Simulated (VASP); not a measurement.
# GaSb (F-43m) in VASP: further runs, part 2 of 2

VASP 6.6.1. The steps go on from the part before.

## Step 3: Single point, PBEsol

Contents of INCAR:

```
SYSTEM = GaSb
ALGO = Normal
EDIFF = 1E-6
ENCUT = 500
GGA = PS
GGA_COMPAT = .False.
ISIF = 2
ISMEAR = 0
LASPH = .True.
LCHARG = .True.
LELF = .True.
LREAL = .False.
LVHAR = .True.
LWAVE = .False.
NBANDS = 16
NELM = 120
PREC = Accurate
SIGMA = 0.01
```

Contents of KPOINTS:

```
k-points
0
Gamma
  10 10 10
  0 0 0
```

Contents of POSCAR:

```
GaSb
1.0
    0.0000000000      3.0556704717      3.0556704717
    3.0556704717      0.0000000000      3.0556704717
    3.0556704717      3.0556704717      0.0000000000
Ga Sb
1 1
Direct
    0.0000000000      0.0000000000      0.0000000000
    0.2500000000      0.2500000000      0.2500000000
```

Potentials or basis: VASP PAW PBE potentials, release 64 (Ga_d, Sb).

Run with:

```console
cat potpaw_PBE.64/Ga_d/POTCAR potpaw_PBE.64/Sb/POTCAR > POTCAR
mpirun -np 1 vasp_std > vasp.out
```

OUTCAR:

```text
SYSTEM = GaSb
   EDIFF = 1E-6
   ENCUT = 500
   GGA = PS
   ISIF = 2
   ISMEAR = 0
   LASPH = .True.
   LREAL = .False.
   NELM = 120
   PREC = Accurate

 ion  position               nearest neighbor table
   1  0.000  0.000  0.000-   2 2.65   2 2.65   2 2.65   2 2.65
   2  0.250  0.250  0.250-   1 2.65   1 2.65   1 2.65   1 2.65

  LATTYP: Found a face centered cubic cell.
 ALAT       =     6.1113409434

  Lattice vectors:

 A1 = (   0.0000000000,   3.0556704717,   3.0556704717)
 A2 = (   3.0556704717,   0.0000000000,   3.0556704717)
 A3 = (   3.0556704717,   3.0556704717,   0.0000000000)

Analysis of symmetry for initial positions (statically):
=====================================================================
 Subroutine PRICEL returns:
 Original cell was already a primitive cell.

 Routine SETGRP: Setting up the symmetry group for a
 face centered cubic supercell.

 Subroutine GETGRP returns: Found 24 space group operations
 (whereof 24 operations were pure point group operations)
 out of a pool of 48 trial point group operations.

[... 156 lines left out ...]
  ext. energy  EPLUGINS =         0.00000000
  ---------------------------------------------------
  free energy    TOTEN  =        -8.15331363 eV

  energy without entropy =       -8.15330205  energy(sigma->0) =       -8.15330784

 E-fermi :   4.7733     XC(G=0):  -9.2810

 val. band max:        4.7638668437   @ k =   0.0000   0.0000   0.0000
 cond. band min:       4.7776579079   @ k =   0.0000   0.0000   0.0000
 fundamental gap:      0.0137910642
 Fermi energy:         4.7733381146

 k-point     1 :       0.0000    0.0000    0.0000
  band No.  band energies     occupation
      1     -10.2403      2.00000
      2     -10.2403      2.00000
      3     -10.2403      2.00000
      4     -10.1895      2.00000
      5     -10.1895      2.00000
      6      -6.7626      2.00000
[... 433 lines left out ...]
      3     -10.2209      2.00000
      4     -10.1982      2.00000
      5     -10.1864      2.00000
      6      -5.1429      2.00000
[... 8 lines left out ...]
     15      15.1086      0.00000
     16      15.1476      0.00000

 [... further k-points ...]
[... 5 lines left out ...]
  --------------------------------------------------------------------------------------
  -------------------------------------------------------------------------------------
  Total        0.0268803      0.0268803      0.0268803      0.0000000     -0.0000000      0.0000000
  in kB        0.7547370      0.7547370      0.7547370      0.0000000     -0.0000000      0.0000000
  external PRESSURE =       0.7547370 kB  Pullay stress =       0.0000000 kB

 VOLUME and BASIS-vectors are now :
 -----------------------------------------------------------------------------
  energy-cutoff  :      500.00
  volume of cell :       57.06
      direct lattice vectors                 reciprocal lattice vectors
     0.000000000  3.055670472  3.055670472    -0.163630210  0.163630210  0.163630210
     3.055670472  0.000000000  3.055670472     0.163630210 -0.163630210  0.163630210
     3.055670472  3.055670472  0.000000000     0.163630210  0.163630210 -0.163630210

 POSITION                                       TOTAL-FORCE (eV/Angst)
 -----------------------------------------------------------------------------------
      0.00000      0.00000      0.00000        -0.000000     -0.000000     -0.000000
      1.52784      1.52784      1.52784         0.000000      0.000000      0.000000
 -----------------------------------------------------------------------------------
    total drift:                                0.000000      0.000000      0.000000

  FREE ENERGIE OF THE ION-ELECTRON SYSTEM (eV)
  ---------------------------------------------------
  free  energy   TOTEN  =        -8.1533136332 eV

  energy  without entropy=       -8.1533020501  energy(sigma->0) =       -8.15330784
```

OSZICAR:

```text
N       E                     dE             d eps       ncg     rms          rms(c)
DAV:   1     0.825713305285E+02    0.82571E+02   -0.83956E+03  1528   0.136E+03
DAV:   2    -0.149478339202E+01   -0.84066E+02   -0.80976E+02  1800   0.300E+02
DAV:   3    -0.813117223097E+01   -0.66364E+01   -0.66236E+01  1784   0.656E+01
DAV:   4    -0.825110022462E+01   -0.11993E+00   -0.11992E+00  1880   0.101E+01
DAV:   5    -0.825372218440E+01   -0.26220E-02   -0.26219E-02  1912   0.132E+00    0.314E+00
DAV:   6    -0.817917324340E+01    0.74549E-01   -0.83759E-02  2080   0.491E+00    0.184E+00
DAV:   7    -0.815300045172E+01    0.26173E-01   -0.42789E-02  1888   0.186E+00    0.363E-01
DAV:   8    -0.815302728040E+01   -0.26829E-04   -0.48921E-03  2024   0.833E-01    0.103E-01
DAV:   9    -0.815331348052E+01   -0.28620E-03   -0.46410E-04  1728   0.181E-01    0.404E-02
DAV:  10    -0.815330423223E+01    0.92483E-05   -0.21912E-05  1992   0.464E-02    0.104E-02
DAV:  11    -0.815331365180E+01   -0.94196E-05   -0.12406E-05  1760   0.237E-02    0.602E-03
DAV:  12    -0.815331363317E+01    0.18626E-07   -0.39940E-07  1552   0.642E-03
   1 F= -.81533136E+01 E0= -.81533078E+01  d E =-.115831E-04
```

Run time: 29 s. Hardware: 1 thread of Intel Xeon 8481C, shared host; peak memory 0.2 GiB.

Results:

* Free energy: -8.1533 eV
* Pressure: 0.1 GPa
* Band gap on the k mesh: 0.01 eV

Levels at points of the mesh, in eV from the valence-band top:
| k point | band 6 | band 7 | band 8 | band 9 | band 10 | band 11 | band 12 | band 13 |
| --- | --- | --- | --- | --- | --- | --- | --- | --- |
| (0.00, 0.00, 0.00) | -11.53 | 0.00 | 0.00 | 0.00 | 0.01 | 2.76 | 2.76 | 2.76 |
| (0.50, 0.00, 0.00) | -9.89 | -6.41 | -1.16 | -1.16 | 0.35 | 3.72 | 3.72 | 6.32 |
| (0.50, 0.50, 0.00) | -9.05 | -6.85 | -2.60 | -2.60 | 0.84 | 1.15 | 8.69 | 8.69 |

Caveat: semilocal functionals underestimate gaps, and a narrow one can read as zero; the PAW data sets were made with another functional, which shifts forces and pressure a little; spin-orbit coupling is left out, which moves the levels of the heavy elements. A k mesh can miss the band edges.
